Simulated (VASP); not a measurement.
# HfC in VASP: single point with PBEsol

Aim: the single point of HfC with PBEsol.

Everything below comes from runs of VASP 6.6.1. Logs are shortened: lines on timing, memory, paths and dates and some standing lists are left out, and cuts for length are marked.

### Step 1. The cell of the first run

The cell holds a slab with vacuum, 18 atoms: a = 3.258 Å, b = 3.258 Å, c = 34.431 Å, α = 90.00°, β = 90.00°, γ = 90.00°.

### Step 2. Single point, PBEsol

INCAR

```
SYSTEM = HfC
ALGO = Normal
DIPOL = 0.5 0.5 0.500
EDIFF = 1E-7
ENCUT = 520
GGA = PS
IDIPOL = 3
ISIF = 2
ISMEAR = 0
LASPH = .TRUE.
LCHARG = .TRUE.
LDIPOL = .TRUE.
LELF = .TRUE.
LREAL = Auto
LVACPOTAV = .TRUE.
LVHAR = .TRUE.
LWAVE = .FALSE.
NBANDS = 78
NELM = 100
PREC = Accurate
SIGMA = 0.1
```

KPOINTS

```
k-points
0
G
  10 10 1
  0 0 0
```

POSCAR

```
HfC
1.0
    3.2580963670      0.0000000000      0.0000000000
    0.0000000000      3.2580963670      0.0000000000
    0.0000000000      0.0000000000     34.4305762810
Hf C
9 9
Direct
    1.0000000000      0.0000000000      0.2347448684
    0.5000000000      0.5000000000      0.2999728348
    1.0000000000      0.0000000000      0.3664098641
    0.5000000000      0.5000000000      0.4332161951
    1.0000000000      0.0000000000      0.5000000009
    0.5000000000      0.5000000000      0.5667838058
    1.0000000000      0.0000000000      0.6335901376
    0.5000000000      0.5000000000      0.7000271633
    1.0000000000      0.0000000000      0.7652551311
    0.5000000000      0.5000000000      0.2321939871
    1.0000000000      0.0000000000      0.2987667302
    0.5000000000      0.5000000000      0.3658211946
    1.0000000000      0.0000000000      0.4329854628
    0.5000000000      0.5000000000      0.4999999997
    1.0000000000      0.0000000000      0.5670145394
    0.5000000000      0.5000000000      0.6341788043
    1.0000000000      0.0000000000      0.7012332692
    0.5000000000      0.5000000000      0.7678060115
```

Potentials or basis: VASP PAW PBE potentials, release 64 (Hf_pv, C).

Started as:

```sh
cat potpaw_PBE.64/Hf_pv/POTCAR potpaw_PBE.64/C/POTCAR > POTCAR
mpirun -np 1 vasp_std > vasp.out
```

OUTCAR:

```text
SYSTEM = HfC
   EDIFF = 1E-7
   ENCUT = 520
   GGA = PS
   ISIF = 2
   ISMEAR = 0
   LASPH = .TRUE.
   LREAL = Auto
   NELM = 100
   PREC = Accurate

 ion  position               nearest neighbor table
   1  0.000  0.000  0.235-  11 2.20  10 2.31  10 2.31  10 2.31  10 2.31   2 3.22   2 3.22   2 3.22
                             2 3.22
   2  0.500  0.500  0.300-  12 2.27  11 2.30  11 2.30  11 2.30  11 2.30  10 2.33   1 3.22   1 3.22
                             1 3.22   1 3.22   3 3.25   3 3.25   3 3.25   3 3.25
   3  0.000  0.000  0.366-  13 2.29  12 2.30  12 2.30  12 2.30  12 2.30  11 2.33   2 3.25   2 3.25
                             2 3.25   2 3.25   4 3.26   4 3.26   4 3.26   4 3.26
   4  0.500  0.500  0.433-  14 2.30  13 2.30  13 2.30  13 2.30  13 2.30  12 2.32   5 3.25   5 3.25
                             5 3.25   5 3.25   3 3.26   3 3.26   3 3.26   3 3.26
   5  0.000  0.000  0.500-  14 2.30  14 2.30  14 2.30  14 2.30  13 2.31  15 2.31   6 3.25   6 3.25
                             6 3.25   6 3.25   4 3.25   4 3.25   4 3.25   4 3.25
   6  0.500  0.500  0.567-  14 2.30  15 2.30  15 2.30  15 2.30  15 2.30  16 2.32   5 3.25   5 3.25
                             5 3.25   5 3.25   7 3.26   7 3.26   7 3.26   7 3.26
   7  0.000  0.000  0.634-  15 2.29  16 2.30  16 2.30  16 2.30  16 2.30  17 2.33   8 3.25   8 3.25
                             8 3.25   8 3.25   6 3.26   6 3.26   6 3.26   6 3.26
   8  0.500  0.500  0.700-  16 2.27  17 2.30  17 2.30  17 2.30  17 2.30  18 2.33   9 3.22   9 3.22
                             9 3.22   9 3.22   7 3.25   7 3.25   7 3.25   7 3.25
   9  0.000  0.000  0.765-  17 2.20  18 2.31  18 2.31  18 2.31  18 2.31   8 3.22   8 3.22   8 3.22
                             8 3.22
  10  0.500  0.500  0.232-   1 2.31   1 2.31   1 2.31   1 2.31   2 2.33
  11  0.000  0.000  0.299-   1 2.20   2 2.30   2 2.30   2 2.30   2 2.30   3 2.33
  12  0.500  0.500  0.366-   2 2.27   3 2.30   3 2.30   3 2.30   3 2.30   4 2.32
  13  0.000  0.000  0.433-   3 2.29   4 2.30   4 2.30   4 2.30   4 2.30   5 2.31
  14  0.500  0.500  0.500-   4 2.30   6 2.30   5 2.30   5 2.30   5 2.30   5 2.30
  15  0.000  0.000  0.567-   7 2.29   6 2.30   6 2.30   6 2.30   6 2.30   5 2.31
  16  0.500  0.500  0.634-   8 2.27   7 2.30   7 2.30   7 2.30   7 2.30   6 2.32
  17  0.000  0.000  0.701-   9 2.20   8 2.30   8 2.30   8 2.30   8 2.30   7 2.33
  18  0.500  0.500  0.768-   9 2.31   9 2.31   9 2.31   9 2.31   8 2.33

  LATTYP: Found a simple tetragonal cell.
 ALAT       =     3.2580963670
 C/A-ratio  =    10.5676973308

  Lattice vectors:

 A1 = (   3.2580963670,   0.0000000000,   0.0000000000)
 A2 = (   0.0000000000,   3.2580963670,   0.0000000000)
 A3 = (   0.0000000000,   0.0000000000,  34.4305762810)

Analysis of symmetry for initial positions (statically):
=====================================================================
 Subroutine PRICEL returns:
 Original cell was already a primitive cell.

 Routine SETGRP: Setting up the symmetry group for a
 simple tetragonal supercell.

 Subroutine GETGRP returns: Found 16 space group operations
 (whereof 16 operations were pure point group operations)
 out of a pool of 16 trial point group operations.

The static configuration has the point symmetry D_4h.

Analysis of symmetry for dynamics (positions and initial velocities):
=====================================================================
 Subroutine PRICEL returns:
 Original cell was already a primitive cell.

 Routine SETGRP: Setting up the symmetry group for a
 simple tetragonal supercell.

 Subroutine GETGRP returns: Found 16 space group operations
 (whereof 16 operations were pure point group operations)
 out of a pool of 16 trial point group operations.

The dynamic configuration has the point symmetry D_4h.

 Subroutine INISYM returns: Found 16 space group operations
 (whereof 16 operations are pure point group operations),
 and found     1 'primitive' translations

----------------------------------------------------------------------------------------

                                     Primitive cell

  volume of cell :     365.4872

  direct lattice vectors                    reciprocal lattice vectors
     3.258096367  0.000000000  0.000000000     0.306927693  0.000000000  0.000000000
     0.000000000  3.258096367  0.000000000     0.000000000  0.306927693  0.000000000
     0.000000000  0.000000000 34.430576281     0.000000000  0.000000000  0.029043952

  length of vectors
     3.258096367  3.258096367 34.430576281     0.306927693  0.306927693  0.029043952

  position of ions in fractional coordinates (direct lattice)
     0.000000000  0.000000000  0.234744868
     0.500000000  0.500000000  0.299972835
     0.000000000  0.000000000  0.366409864
     0.500000000  0.500000000  0.433216195
     0.000000000  0.000000000  0.500000001
     0.500000000  0.500000000  0.566783806
[... 10 lines left out ...]
     0.000000000  0.000000000  0.701233269
     0.500000000  0.500000000  0.767806011

  ion indices of the primitive-cell ions
   primitive index   ion index
                 1           1
                 2           2
                 3           3
                 4           4
                 5           5
                 6           6
[... 10 lines left out ...]
                17          17
                18          18

----------------------------------------------------------------------------------------

 KPOINTS: k-points

Automatic generation of k-mesh.
 Grid dimensions read from file:
 generate k-points for:   10   10    1

 Generating k-lattice:

  Cartesian coordinates                     Fractional coordinates (reciprocal lattice)
     0.030692769  0.000000000  0.000000000     0.100000000  0.000000000  0.000000000
     0.000000000  0.030692769  0.000000000     0.000000000  0.100000000  0.000000000
     0.000000000  0.000000000  0.029043952     0.000000000  0.000000000  1.000000000

  Length of vectors
     0.030692769  0.030692769  0.029043952

  Shift w.r.t. Gamma in fractional coordinates (k-lattice)
     0.000000000  0.000000000  0.000000000

 Subroutine IBZKPT returns following result:
 ===========================================

 Found     21 irreducible k-points:

 Following reciprocal coordinates:
            Coordinates               Weight
  0.000000  0.000000  0.000000      1.000000
  0.100000  0.000000  0.000000      4.000000
  0.200000  0.000000  0.000000      4.000000
  0.300000  0.000000  0.000000      4.000000
  0.400000  0.000000  0.000000      4.000000
  0.500000  0.000000  0.000000      2.000000
[... 13 lines left out ...]
  0.500000  0.400000  0.000000      4.000000
  0.500000  0.500000  0.000000      1.000000
   k-points           NKPTS =     21   k-points in BZ     NKDIM =     21   number of bands    NBANDS=     78
   number of dos      NEDOS =    301   number of ions     NIONS =     18
   total plane-waves  NPLWV = 147456
   dimension x,y,z NGX =    24 NGY =   24 NGZ =  256
   dimension x,y,z NGXF=    48 NGYF=   48 NGZF=  512
   ions per type =               9   9
   NGX,Y,Z   is equivalent  to a cutoff of  12.25, 12.25, 12.36 a.u.
   NGXF,Y,Z  is equivalent  to a cutoff of  24.49, 24.49, 24.72 a.u.
 SYSTEM =  HfC
   PREC   = accura    normal or accurate (medium, high low for compatibility)
   ISTART =      0    job   : 0-new  1-cont  2-samecut
   ICHARG =      2    charge: 1-file 2-atom 10-const
   ISPIN  =      1    spin polarized calculation?
   LNONCOLLINEAR =      F non collinear calculations
   LSORBIT =      F    spin-orbit coupling
   LASPH  =      T    aspherical Exc in radial PAW
   ENCUT  =  520.0 eV  38.22 Ry    6.18 a.u.   6.06  6.06 64.02*2*pi/ulx,y,z
   NELM   =    100;   NELMIN=  2; NELMDL= -5     # of ELM steps
   EDIFF  = 0.1E-06   stopping-criterion for ELM
   LREAL  =      T    real-space projection
   EDIFFG = 0.1E-05   stopping-criterion for IOM
   NSW    =      0    number of steps for IOM
   IBRION =     -1    ionic relax: 0-MD 1-quasi-New 2-CG
   NFREE  =      0    steps in history (QN), initial steepest desc. (CG)
   ISIF   =      2    stress and relaxation
   ISYM   =      2    0-nonsym 1-usesym 2-fastsym
   POTIM  = 0.5000    time-step for ionic-motion
   TEBEG  =    0.0;   TEEND  =   0.0 temperature during run
   PSTRESS=    0.0 pullay stress
   NELECT =     126.0000    total number of electrons
   NUPDOWN=      -1.0000    fix difference up-down
   EMIN   =  10.00;   EMAX   =-10.00  energy-range for DOS
   EFERMI =   0.00;   METHOD = LEGACY
   ISMEAR =     0;   SIGMA  =   0.10  broadening in eV -4-tet -1-fermi 0-gaus
   EFERMI_NEDOS =   21; number of points for ismear=-14 and -15
   IALGO  =     38    algorithm
   IMIX   =      4    mixing-type and parameters
     AMIX     =   0.40;   BMIX     =  1.00
     AMIX_MAG =   1.60;   BMIX_MAG =  1.00
  volume/ion in A,a.u.               =      20.30       137.02
  Fermi-wavevector in a.u.,A,eV,Ry     =   1.147909  2.169234 17.928344  1.317696
  Thomas-Fermi vector in A             =   2.284587
   LORBIT       =      0    0 simple, 1 ext, 2 COOP (PROOUT), +10 PAW based schemes
   GGA     = PS    functional components
   LHFCALC =     F    Hartree Fock is set to
   AEXX    =    0.0000 exact exchange contribution
   IVDW    =     0    specifies the selected vdW correction
   LEPSILON=     F    determine dielectric tensor
   LRPA    =     F    only Hartree local field effects (RPA)
 non-spin polarized calculation
 Gauss-broadening in eV      SIGMA  =   0.10
  energy-cutoff  :      520.00
  volume of cell :      365.49
 maximum number of plane-waves:      9916
   NGX = 13   NGY = 13   NGZ =129

 dipolmoment           0.000000      0.000000      0.000000 electrons x Angstroem

 number of electron     126.0000036 magnetization

 dipolmoment           0.000000      0.000000     -0.000000 electrons x Angstroem

 Free energy of the ion-electron system (eV)
  ---------------------------------------------------
  ext. energy  EPLUGINS =         0.00000000
  ---------------------------------------------------
  free energy    TOTEN  =      -197.16901130 eV

  energy without entropy =     -197.15844152  energy(sigma->0) =     -197.16372641

 E-fermi :   1.9226     XC(G=0):  -8.0833

 val. band max:        1.8723312848   @ k =   0.0000   0.0000   0.0000
 cond. band min:       1.9340208175   @ k =   0.0000   0.0000   0.0000
 fundamental gap:      0.0616895327
 Fermi energy:         1.9225791226

 k-point     1 :       0.0000    0.0000    0.0000
  band No.  band energies     occupation
      1     -28.0846      2.00000
      2     -28.0752      2.00000
      3     -28.0250      2.00000
      4     -27.9390      2.00000
      5     -27.8177      2.00000
      6     -27.6912      2.00000
[... 67 lines left out ...]
     74       3.6908      0.00000
     75       4.5065      0.00000

 k-point     2 :       0.1000    0.0000    0.0000
  band No.  band energies     occupation
      1     -28.0709      2.00000
      2     -28.0663      2.00000
      3     -28.0209      2.00000
      4     -27.9495      2.00000
      5     -27.8481      2.00000
      6     -27.7411      2.00000
[... 67 lines left out ...]
     74       3.9374      0.00000
     75       4.1603      0.00000

 k-point     3 :       0.2000    0.0000    0.0000
  band No.  band energies     occupation
      1     -28.0500      2.00000
      2     -28.0497      2.00000
      3     -28.0027      2.00000
      4     -27.9859      2.00000
      5     -27.9314      2.00000
      6     -27.8560      2.00000
[... 1393 lines left out ...]
     74       6.4878      0.00000
     75       6.5962      0.00000

 k-point    21 :       0.5000    0.5000    0.0000
  band No.  band energies     occupation
      1     -28.0686      2.00000
      2     -28.0686      2.00000
      3     -28.0247      2.00000
      4     -28.0247      2.00000
      5     -27.9665      2.00000
      6     -27.9665      2.00000
[... 67 lines left out ...]
     74       6.5610      0.00000
     75       6.5610      0.00000
 [bands above 75 left out]

------------------------ aborting loop because EDIFF is reached ----------------------------------------

  FORCE on cell =-STRESS in cart. coord.  units (eV):
  Direction    XX          YY          ZZ          XY          YZ          ZX
  --------------------------------------------------------------------------------------
  -------------------------------------------------------------------------------------
  Total       -4.7999228     -4.7999228     -0.6445650      0.0000000     -0.0000000      0.0000000
  in kB      -21.0413058    -21.0413058     -2.8255643      0.0000000     -0.0000000      0.0000000
  external PRESSURE =     -14.9693920 kB  Pullay stress =       0.0000000 kB

 VOLUME and BASIS-vectors are now :
 -----------------------------------------------------------------------------
  energy-cutoff  :      520.00
  volume of cell :      365.49
      direct lattice vectors                 reciprocal lattice vectors
     3.258096367  0.000000000  0.000000000     0.306927693  0.000000000  0.000000000
     0.000000000  3.258096367  0.000000000     0.000000000  0.306927693  0.000000000
     0.000000000  0.000000000 34.430576281     0.000000000  0.000000000  0.029043952

 POSITION                                       TOTAL-FORCE (eV/Angst)
 -----------------------------------------------------------------------------------
      0.00000      0.00000      8.08240        -0.000000      0.000000      0.037369
      1.62905      1.62905     10.32824         0.000000     -0.000000     -0.019091
      0.00000      0.00000     12.61570         0.000000      0.000000     -0.001209
      1.62905      1.62905     14.91588         0.000000     -0.000000      0.000808
      0.00000      0.00000     17.21529         0.000000     -0.000000      0.000000
      1.62905      1.62905     19.51469         0.000000      0.000000     -0.000808
[... 10 lines left out ...]
      0.00000      0.00000     24.14387         0.000000     -0.000000      0.019276
      1.62905      1.62905     26.43600         0.000000     -0.000000     -0.019081
 -----------------------------------------------------------------------------------
    total drift:                                0.000000     -0.000000     -0.000009

  FREE ENERGIE OF THE ION-ELECTRON SYSTEM (eV)
  ---------------------------------------------------
  free  energy   TOTEN  =      -197.1690113041 eV

  energy  without entropy=     -197.1584415249  energy(sigma->0) =     -197.16372641

 vacuum level on the upper side and lower side of the slab         6.121         6.121
```

It took 63 min on 1 thread of AMD EPYC 7R13, shared host; peak memory 0.61 GiB.

Results:

| Property | Result |
| --- | --- |
| Free energy | -197.1690 eV |
| Largest force | 0.037 eV/Å |
| Band gap on the k mesh | zero (bands 63 and 64 overlap by 0.61 eV) |

Forces on the atoms (eV/Å):
```
Hf   0.000  0.000  0.037
Hf   0.000  0.000 -0.019
Hf   0.000  0.000 -0.001
Hf   0.000  0.000  0.001
Hf   0.000  0.000  0.000
Hf   0.000  0.000 -0.001
Hf   0.000  0.000  0.001
Hf   0.000  0.000  0.019
Hf   0.000  0.000 -0.037
C    0.000  0.000  0.019
C    0.000  0.000 -0.019
C    0.000  0.000 -0.002
C    0.000  0.000 -0.013
C    0.000  0.000  0.000
C    0.000  0.000  0.013
C    0.000  0.000  0.002
C    0.000  0.000  0.019
C    0.000  0.000 -0.019
```

Caveat: the PAW data sets were made with another functional, which shifts forces and pressure a little; spin-orbit coupling is left out, which moves the levels of the heavy elements.

The gap in the log of VASP goes by the Fermi energy; the results here count the filled bands.